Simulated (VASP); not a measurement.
# SrTi2O4 (Fd-3m) in VASP: relaxation of cell and atoms with PBE

Aim: the relaxation of cell and atoms of SrTi2O4 with PBE.

Everything below comes from runs of VASP 6.6.1. Logs are shortened: lines on timing, memory, paths and dates and some standing lists are left out, and cuts for length are marked.

**1. The cell of the first run**

Symmetry: Fd-3m, No. 227, cubic system. Conventional cell: a = 8.970 Å, b = 8.970 Å, c = 8.970 Å, α = 90.00°, β = 90.00°, γ = 90.00°. Sr (site symmetry -43m) has 4 O at 2.25 Å within 3.0 Å. Ti (site symmetry -3m) has 6 O at 2.08 Å within 2.8 Å. Within 2.8 Å of O (site symmetry 3m) lie 3 Ti at 2.08 Å and 1 Sr at 2.25 Å and 3 O at 2.66 Å.

**2. Relaxation of cell and atoms, PBE, collinear spin**

Contents of INCAR:

```
SYSTEM = SrTi2O4
  PREC = Accurate
  ENCUT = 600
  EDIFF = 1E-6
  ISMEAR = 0
  SIGMA = 0.15
  LREAL = .FALSE.
  LASPH = .TRUE.
  NELM = 150
  ALGO = Normal
  ISIF = 3
  LWAVE = .FALSE.
  LCHARG = .FALSE.
  ISPIN = 2
  MAGMOM = 0 0 1 1 1 1 0 0 0 0 0 0 0 0
  LORBIT = 11
  LMAXMIX = 4
  GGA = PE
  IBRION = 2
  NSW = 36
  EDIFFG = -0.08
```

Contents of KPOINTS:

```
regular mesh
0
G
  3 3 3
  0 0 0
```

Contents of POSCAR:

```
SrTi2O4
1.0
    0.0000000000      4.4850000000      4.4850000000
    4.4850000000      0.0000000000      4.4850000000
    4.4850000000      4.4850000000      0.0000000000
Sr Ti O
2 4 8
Direct
    0.7500000000      0.7500000000      0.7500000000
    0.5000000000      0.5000000000      0.5000000000
    0.1250000000      0.1250000000      0.6250000000
    0.6250000000      0.1250000000      0.1250000000
    0.1250000000      0.6250000000      0.1250000000
    0.1250000000      0.1250000000      0.1250000000
    0.8950000000      0.8950000000      0.8950000000
    0.8950000000      0.3150000000      0.8950000000
    0.3150000000      0.8950000000      0.8950000000
    0.3550000000      0.3550000000      0.9350000000
    0.8950000000      0.8950000000      0.3150000000
    0.3550000000      0.9350000000      0.3550000000
    0.9350000000      0.3550000000      0.3550000000
    0.3550000000      0.3550000000      0.3550000000
```

Potentials or basis: VASP PAW PBE potentials, release 64 (Sr_sv, Ti_sv, O).

Command:

```
cat potpaw_PBE.64/Sr_sv/POTCAR potpaw_PBE.64/Ti_sv/POTCAR potpaw_PBE.64/O/POTCAR > POTCAR
mpirun -np 1 vasp_std > vasp.out
```

OUTCAR:

```text
SYSTEM = SrTi2O4
   PREC = Accurate
   ENCUT = 600
   EDIFF = 1E-6
   ISMEAR = 0
   LREAL = .FALSE.
   LASPH = .TRUE.
   NELM = 150
   ISIF = 3
   ISPIN = 2
   LORBIT = 11
   GGA = PE
   IBRION = 2
   NSW = 36
   EDIFFG = -0.08

 ion  position               nearest neighbor table
   1  0.750  0.750  0.750-   8 2.25   9 2.25  11 2.25   7 2.25   4 3.72   5 3.72   3 3.72   4 3.72
                             3 3.72   5 3.72   6 3.72   6 3.72   6 3.72   4 3.72   5 3.72   3 3.72
   2  0.500  0.500  0.500-  10 2.25  12 2.25  13 2.25  14 2.25   4 3.72   5 3.72   3 3.72   5 3.72
                             3 3.72   4 3.72   6 3.72   6 3.72   6 3.72   4 3.72   5 3.72   3 3.72
   3  0.125  0.125  0.625-   7 2.08  14 2.08   9 2.08  12 2.08  13 2.08   8 2.08   1 3.72   1 3.72
                             2 3.72   2 3.72   1 3.72   2 3.72
   4  0.625  0.125  0.125-   7 2.08  14 2.08  10 2.08  11 2.08  12 2.08   8 2.08   1 3.72   1 3.72
                             2 3.72   2 3.72   1 3.72   2 3.72
   5  0.125  0.625  0.125-   7 2.08  14 2.08  10 2.08  11 2.08  13 2.08   9 2.08   1 3.72   1 3.72
                             2 3.72   2 3.72   1 3.72   2 3.72
   6  0.125  0.125  0.125-   8 2.08   9 2.08  10 2.08  11 2.08  12 2.08  13 2.08   1 3.72   1 3.72
                             1 3.72   2 3.72   2 3.72   2 3.72
   7  0.895  0.895  0.895-   3 2.08   4 2.08   5 2.08   1 2.25
   8  0.895  0.315  0.895-   6 2.08   4 2.08   3 2.08   1 2.25
   9  0.315  0.895  0.895-   6 2.08   5 2.08   3 2.08   1 2.25
  10  0.355  0.355  0.935-   6 2.08   5 2.08   4 2.08   2 2.25
  11  0.895  0.895  0.315-   6 2.08   5 2.08   4 2.08   1 2.25
  12  0.355  0.935  0.355-   6 2.08   4 2.08   3 2.08   2 2.25
  13  0.935  0.355  0.355-   6 2.08   5 2.08   3 2.08   2 2.25
  14  0.355  0.355  0.355-   3 2.08   4 2.08   5 2.08   2 2.25

  LATTYP: Found a face centered cubic cell.
 ALAT       =     8.9700000000

  Lattice vectors:

 A1 = (   0.0000000000,   4.4850000000,   4.4850000000)
 A2 = (   4.4850000000,   0.0000000000,   4.4850000000)
 A3 = (   4.4850000000,   4.4850000000,   0.0000000000)

Analysis of symmetry for initial positions (statically):
=====================================================================
 Subroutine PRICEL returns:
 Original cell was already a primitive cell.

 Routine SETGRP: Setting up the symmetry group for a
 face centered cubic supercell.

 Subroutine GETGRP returns: Found 48 space group operations
 (whereof 24 operations were pure point group operations)
 out of a pool of 48 trial point group operations.

The static configuration has the point symmetry T_d .
 The point group associated with its full space group is O_h .

Analysis of symmetry for dynamics (positions and initial velocities):
=====================================================================
 Subroutine PRICEL returns:
 Original cell was already a primitive cell.

 Routine SETGRP: Setting up the symmetry group for a
 face centered cubic supercell.

 Subroutine GETGRP returns: Found 48 space group operations
 (whereof 24 operations were pure point group operations)
 out of a pool of 48 trial point group operations.

The dynamic configuration has the point symmetry T_d .
 The point group associated with its full space group is O_h .

Analysis of structural, dynamic, and magnetic symmetry:
=====================================================================
 Subroutine PRICEL returns:
 Original cell was already a primitive cell.

 Routine SETGRP: Setting up the symmetry group for a
 face centered cubic supercell.

 Subroutine GETGRP returns: Found 48 space group operations
 (whereof 24 operations were pure point group operations)
 out of a pool of 48 trial point group operations.

The overall configuration has the point symmetry T_d .
 The point group associated with its full space group is O_h .

 Subroutine INISYM returns: Found 48 space group operations
 (whereof 24 operations are pure point group operations),
 and found     1 'primitive' translations

----------------------------------------------------------------------------------------

                                     Primitive cell

  volume of cell :     180.4336

  direct lattice vectors                    reciprocal lattice vectors
     0.000000000  4.485000000  4.485000000    -0.111482720  0.111482720  0.111482720
     4.485000000  0.000000000  4.485000000     0.111482720 -0.111482720  0.111482720
[... 91 lines left out ...]
   NSW    =     36    number of steps for IOM
   IBRION =      2    ionic relax: 0-MD 1-quasi-New 2-CG
   NFREE  =      1    steps in history (QN), initial steepest desc. (CG)
   ISIF   =      3    stress and relaxation
   ISYM   =      2    0-nonsym 1-usesym 2-fastsym
   POTIM  = 0.5000    time-step for ionic-motion
   TEBEG  =    0.0;   TEEND  =   0.0 temperature during run
   PSTRESS=    0.0 pullay stress
   NELECT =     116.0000    total number of electrons
   NUPDOWN=      -1.0000    fix difference up-down
   EMIN   =  10.00;   EMAX   =-10.00  energy-range for DOS
   EFERMI =   0.00;   METHOD = LEGACY
   ISMEAR =     0;   SIGMA  =   0.15  broadening in eV -4-tet -1-fermi 0-gaus
   EFERMI_NEDOS =   21; number of points for ismear=-14 and -15
   IALGO  =     38    algorithm
   IMIX   =      4    mixing-type and parameters
     AMIX     =   0.40;   BMIX     =  1.00
     AMIX_MAG =   1.60;   BMIX_MAG =  1.00
  volume/ion in A,a.u.               =      12.89        86.97
  Fermi-wavevector in a.u.,A,eV,Ry     =   1.412933  2.670057 27.162413  1.996381
  Thomas-Fermi vector in A             =   2.534631
   LORBIT       =     11    0 simple, 1 ext, 2 COOP (PROOUT), +10 PAW based schemes
   GGA     = PE    functional components
   LHFCALC =     F    Hartree Fock is set to
   AEXX    =    0.0000 exact exchange contribution
   IVDW    =     0    specifies the selected vdW correction
   LEPSILON=     F    determine dielectric tensor
   LRPA    =     F    only Hartree local field effects (RPA)
 conjugate gradient relaxation of ions
 spin polarized calculation
 Gauss-broadening in eV      SIGMA  =   0.15
  energy-cutoff  :      600.00
  volume of cell :      180.43
 maximum number of plane-waves:      6046
 NGX is ok and might be reduce to    50

--------------------------------------- Ionic step        1  -------------------------------------------

 number of electron     116.0000009 magnetization       0.8244336

 Free energy of the ion-electron system (eV)
  ---------------------------------------------------
  ext. energy  EPLUGINS =         0.00000000
  ---------------------------------------------------
  free energy    TOTEN  =      -113.00255079 eV

  energy without entropy =     -112.88412419  energy(sigma->0) =     -112.94333749

------------------------ aborting loop because EDIFF is reached ----------------------------------------

  FORCE on cell =-STRESS in cart. coord.  units (eV):
  Direction    XX          YY          ZZ          XY          YZ          ZX
  --------------------------------------------------------------------------------------
  -------------------------------------------------------------------------------------
  Total        4.8202314      4.8202314      4.8202314      0.0000000     -0.0000000      0.0000000
  in kB       42.8017113     42.8017113     42.8017113      0.0000000     -0.0000000      0.0000000
  external PRESSURE =      42.8017113 kB  Pullay stress =       0.0000000 kB
[... 131 lines left out ...]
--------------------------------------- Ionic step        4  -------------------------------------------

 number of electron     115.9999989 magnetization       1.5737551

 Free energy of the ion-electron system (eV)
  ---------------------------------------------------
  ext. energy  EPLUGINS =         0.00000000
  ---------------------------------------------------
  free energy    TOTEN  =      -113.11679811 eV

  energy without entropy =     -112.97188976  energy(sigma->0) =     -113.04434394

 E-fermi :   6.9048     XC(G=0): -10.5594

 val. band max:        6.9042968933   @ k =   0.3333   0.3333   0.0000
 cond. band min:       6.9300991834   @ k =   0.3333   0.0000   0.0000
 fundamental gap:      0.0258022900
 Fermi energy:         6.9048471133

 spin component 1

 k-point     1 :       0.0000    0.0000    0.0000
  band No.  band energies     occupation
      1     -51.8737      1.00000
      2     -51.8434      1.00000
      3     -51.8434      1.00000
      4     -51.8434      1.00000
      5     -28.6150      1.00000
      6     -28.6068      1.00000
[... 281 lines left out ...]
     69       8.4784      0.00000
     70       8.5427      0.00000
 Fermi energy:         6.9048471133

 spin component 2

 k-point     1 :       0.0000    0.0000    0.0000
  band No.  band energies     occupation
      1     -51.5317      1.00000
      2     -51.5009      1.00000
      3     -51.5009      1.00000
      4     -51.5009      1.00000
      5     -28.6119      1.00000
      6     -28.5831      1.00000
[... 281 lines left out ...]
     69       8.6092      0.00000
     70       8.6744      0.00000
 [bands above 70 left out]

------------------------ aborting loop because EDIFF is reached ----------------------------------------

  FORCE on cell =-STRESS in cart. coord.  units (eV):
  Direction    XX          YY          ZZ          XY          YZ          ZX
  --------------------------------------------------------------------------------------
  -------------------------------------------------------------------------------------
  Total        0.1931412      0.1931412      0.1931412     -0.0000000     -0.0000000     -0.0000000
  in kB        1.6615849      1.6615849      1.6615849     -0.0000000     -0.0000000     -0.0000000
  external PRESSURE =       1.6615849 kB  Pullay stress =       0.0000000 kB
[... 29 lines left out ...]
  FREE ENERGIE OF THE ION-ELECTRON SYSTEM (eV)
  ---------------------------------------------------
  free  energy   TOTEN  =      -113.1167981101 eV

  energy  without entropy=     -112.9718897622  energy(sigma->0) =     -113.04434394

 reached required accuracy - stopping structural energy minimisation

 total charge

# of ion       s       p       d       tot
------------------------------------------
    1        2.021   5.817   0.339   8.177
    2        2.021   5.817   0.339   8.177
    3        2.165   6.173   1.814  10.152
    4        2.165   6.173   1.814  10.152
    5        2.165   6.173   1.814  10.152
    6        2.165   6.173   1.814  10.152
    7        1.558   3.486   0.000   5.043
    8        1.558   3.486   0.000   5.043
    9        1.558   3.486   0.000   5.043
   10        1.558   3.486   0.000   5.043
   11        1.558   3.486   0.000   5.043
   12        1.558   3.486   0.000   5.043
   13        1.558   3.486   0.000   5.043
   14        1.558   3.486   0.000   5.043
--------------------------------------------------
tot         25.166  64.212   7.934  97.311

 magnetization (x)

# of ion       s       p       d       tot
------------------------------------------
    1       -0.000   0.000   0.005   0.005
    2       -0.000   0.000   0.005   0.005
    3        0.005   0.003   0.325   0.333
    4        0.005   0.003   0.325   0.333
    5        0.005   0.003   0.325   0.333
    6        0.005   0.003   0.325   0.333
    7        0.000  -0.002   0.000  -0.001
    8        0.000  -0.002   0.000  -0.001
    9        0.000  -0.002   0.000  -0.001
   10        0.000  -0.002   0.000  -0.001
   11        0.000  -0.002   0.000  -0.001
   12        0.000  -0.002   0.000  -0.001
   13        0.000  -0.002   0.000  -0.001
   14        0.000  -0.002   0.000  -0.001
--------------------------------------------------
tot          0.022  -0.001   1.309   1.329
```

It took 8 min on 1 thread of Intel Xeon 6975P-C (Granite Rapids), shared host; peak memory 0.57 GiB.

Results:

| Item | Value |
| --- | --- |
| Free energy | -113.1168 eV |
| Relaxed volume | 13.30 Å³/atom |
| Relaxed cell | a = 6.410 Å, b = 6.410 Å, c = 6.410 Å, α = 60.00°, β = 60.00°, γ = 60.00° |
| Space group after relaxing (to 0.1 Å) | Fd-3m (No. 227) |
| Energy gained by relaxing | 8.2 meV/atom |
| Ionic steps | 4 |
| Pressure after relaxing | 0.2 GPa |
| Largest force after relaxing | 0.042 eV/Å |
| Net moment | 1.57 μB per cell |
| Site moments | Sr +0.01; Ti +0.33; O -0.00 μB |
| Valence electrons inside the program's atomic spheres | Sr 8.18; Ti 10.15; O 5.04 |

Forces in eV/Å, atoms in the order of the input:
```
Sr   0.000  0.000  0.000
Sr   0.000  0.000  0.000
Ti   0.000  0.000  0.000
Ti   0.000  0.000  0.000
Ti   0.000  0.000  0.000
Ti   0.000  0.000  0.000
O   -0.024 -0.024 -0.024
O    0.024 -0.024  0.024
O   -0.024  0.024  0.024
O   -0.024 -0.024  0.024
O    0.024  0.024 -0.024
O   -0.024  0.024 -0.024
O    0.024 -0.024 -0.024
O    0.024  0.024  0.024
```

The path:
```
step  energy change (eV)  largest force (eV/Å)  pressure (GPa)  volume (Å³)
   1              0.0000                0.4310            4.28       180.43
   2             -0.0910                0.0879           -2.32       189.57
   3             -0.1086                0.1771           -0.53       186.87
   4             -0.1142                0.0420            0.17       186.24
```

Final structure:
```
Sr Ti O
1.0
     0.00000    4.53257    4.53257
     4.53257    0.00000    4.53257
     4.53257    4.53257    0.00000
Sr Ti O
2 4 8
Direct
  0.75000 0.75000 0.75000
  0.50000 0.50000 0.50000
  0.12500 0.12500 0.62500
  0.62500 0.12500 0.12500
  0.12500 0.62500 0.12500
  0.12500 0.12500 0.12500
  0.89653 0.89653 0.89653
  0.89653 0.31040 0.89653
  0.31040 0.89653 0.89653
  0.35347 0.35347 0.93960
  0.89653 0.89653 0.31040
  0.35347 0.93960 0.35347
  0.93960 0.35347 0.35347
  0.35347 0.35347 0.35347
```

Levels at points of the mesh, in eV from the Fermi level:
Spin up:
```csv
k point,band 54,band 55,band 56,band 57,band 58,band 59,band 60,band 61,band 62,band 63
"(0.00, 0.00, 0.00)",-4.23,-4.23,-4.23,-1.13,-1.13,0.03,0.09,0.09,0.09,0.51
```
Spin down:
```
           k point  band 56  band 57  band 58  band 59  band 60  band 61
(0.00, 0.00, 0.00)    -4.23    -0.79    -0.79     0.30     0.56     0.56
```

Caveat: the k points lie up to 0.40 Å⁻¹ apart in the final cell; a moment this small can come from the mesh or the smearing; semilocal functionals often make such compounds metallic where correlation or magnetic order opens a gap, which also shifts bond lengths; the relaxation stopped at a loose force limit of 0.08 eV/Å, so its end isn't a converged minimum.
